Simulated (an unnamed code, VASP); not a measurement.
## Two plane-wave programs on B3N2

```xyz
5
Lattice="3.4474 0.0000 0.0000 -1.7237 2.9855 0.0000 0.0000 0.0000 4.2877" Properties=species:S:1:pos:R:3 pbc="T T T"
B     1.1530    0.0000    0.0000
B    -0.5765    0.9985    0.0000
B     1.1472    1.9870    0.0000
N     0.0000    0.0000    3.2502
N     0.0000    0.0000    1.0376
```

Alike in both runs: functional PBE; k mesh 12 × 12 × 10; occupations gaussian, width 0.1 eV; no spin polarisation.

The unnamed code relaxed the structure, and its values are those at the end. VASP's run is a single point on that final structure, the one shown.

```csv
,VASP,unnamed code
version,VASP 6.6.1,unnamed code
potentials or method,"VASP PAW PBE potentials, release 64 (B_h, N_h)","scalar-relativistic, plane waves, PAW"
plane-wave cutoff (eV),1330,420
valence electrons in the cell,19,19
```

```tsv
	VASP	unnamed code	unnamed code less VASP
gap on the k mesh at the Fermi level (eV)	none	none	-
pressure (GPa)	-0.1	0.0	+0.11
rms of the force components (eV/Å)	0.004	0.001	-0.0030
```

A gap of «none» marks a metal or a gap that the smearing closes. With one functional, cell and mesh, what is left measures potentials, basis and numerics.

Cost of the runs:

|  | unnamed code | VASP |
| --- | --- | --- |
| wall time | 115 s | not given |
| run on | 1 thread | 1 core |
| processor | Intel Xeon at 2.5 GHz (Skylake/Cascade Lake) | Intel Xeon Platinum 8559C (Emerald Rapids) |
| launch command | `dft run input.yaml --threads 1 --pin off --max-ram 2560MiB --backend cpu --events-out ev --progress --plain --runs-dir out` | `mpirun -np 1 vasp_std > vasp.out` |

Each time is that of a single run on a shared host, so it is rough. The unnamed code's time covers its whole relaxation, of 7 steps. The unnamed code was a development build.
